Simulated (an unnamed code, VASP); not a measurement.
# PtSe2: VASP beside the unnamed code

File INCAR:

```
SYSTEM = PtSe2
PREC = Accurate
ENCUT = 400
EDIFF = 1E-6
ISMEAR = 0
SIGMA = 0.04
LREAL = .False.
LASPH = .True.
NELM = 120
ALGO = Normal
ISIF = 2
LWAVE = .False.
LCHARG = .True.
LDIPOL = .True.
IDIPOL = 3
DIPOL = 0.5 0.5 0.420
GGA = PS
IVDW = 13
LELF = .True.
LVHAR = .True.
LVACPOTAV = .True.
NBANDS = 43
GGA_COMPAT = .False.
NELMDL = -8
```

The input KPOINTS:

```
Automatic mesh
0
Gamma
  6 6 1
  0 0 0
```

File POSCAR:

```
PtSe2
1.0
    5.5725251982      3.2172989232      0.0000000000
   -5.5725251982      3.2172989232      0.0000000000
    0.0000000000      0.0000000000     20.8200000000
Se Pt
6 3
Direct
    0.3333330000      0.3333330000      0.3585322325
    0.6668270200      1.0010411980      0.3585319610
   -0.0008804405      0.6668258954      0.3585315424
    0.3328039507      0.9995892590      0.4816592161
    0.6659027138      0.6673583263      0.4816601491
    0.0005741417      0.3342529807      0.4816591258
   -0.0002403953      0.0003990052      0.4201936988
    0.3330937507      0.6670673705      0.4199248124
    0.6664270549      0.3337339794      0.4203416634
```

Input for the unnamed code:

```yaml
crystal:
  lattice:
    - [5.5725251982, 3.2172989232, 0.0]
    - [-5.5725251982, 3.2172989232, 0.0]
    - [0.0, 0.0, 20.82]
  atoms:
    - { symbol: Se, position: [0.333333, 0.333333, 0.3585322325] }
    - { symbol: Se, position: [0.66682702, 1.001041198, 0.358531961] }
    - { symbol: Se, position: [-0.0008804405, 0.6668258954, 0.3585315424] }
    - { symbol: Pt, position: [-0.0002403953, 0.0003990052, 0.4201936988] }
    - { symbol: Pt, position: [0.3330937507, 0.6670673705, 0.4199248124] }
    - { symbol: Pt, position: [0.6664270549, 0.3337339794, 0.4203416634] }
    - { symbol: Se, position: [0.3328039507, 0.999589259, 0.4816592161] }
    - { symbol: Se, position: [0.6659027138, 0.6673583263, 0.4816601491] }
    - { symbol: Se, position: [0.0005741417, 0.3342529807, 0.4816591258] }
basis:
  ecutwfc: 420
kpoints:
  mp_grid: { grid: [6, 6, 1] }
hamiltonian:
  xc: pbesol
  dispersion: d4
  pseudopotentials: { kind: paw, paw: { folder: soft_1 } }
scf:
  occupations: { method: gaussian, width: 0.04 }
  n_extra_bands: 9
  max_iter: 160
output:
  forces: true
  eigenvalues: true
  write_density: true
  write_potential: true
  elf: true
  volumetric_format: npy
efield:
  axis: 3
  dipole_correction: true
```

Alike in both runs: task single point; functional PBEsol; dispersion D4; k mesh 6 × 6 × 1; occupations gaussian, width 0.04 eV; no spin polarisation.

|  | VASP | unnamed code |
| --- | --- | --- |
| version | VASP 6.6.1 | unnamed code |
| potentials or method | VASP PAW PBE potentials, release 64 (Se, Pt), cutoff 400 eV | scalar-relativistic, plane waves, PAW |
| valence electrons in the cell | 66 | 150 |

VASP gave:

| Quantity | Value |
| --- | --- |
| gap on the k mesh at the Fermi level (eV) | 1.47 |
| least direct gap on the mesh (eV) | 1.58 |
| rms of the force components (eV/Å) | 0.022 |

Task: Which values does the unnamed code return?

Result: gap on the k mesh at the Fermi level (eV): 1.48; least direct gap on the mesh (eV): 1.59; rms of the force components (eV/Å): 0.017.

VASP's potentials were made for PBE, not for PBEsol, and the unnamed code warns of the same on its side. VASP's potentials hold 66 valence electrons a cell and the unnamed code's 150, so a difference there can come from the potentials and not from the codes. The unnamed code's warnings: structure snapped to symmetry, xc potential rough in thin density.

Spin-orbit coupling is off throughout.

Run times:

|  | VASP | unnamed code |
| --- | --- | --- |
| wall time | not given | 21 s |
| run on | 1 core | 4 threads |
| processor | AMD EPYC 9R45 (Zen 5) | Intel Xeon at 2.7 GHz |
| launch command | `mpirun -np 1 vasp_std > vasp.out` | `dft run input.yaml --threads 4 --pin off --max-ram 12288MiB --backend cpu --events-out ev --progress --plain --runs-dir out` |

Each time is that of a single run on a shared host, so it is rough. A time includes anything else that the run computed. The unnamed code was a development build. These times show the scale of the cost.
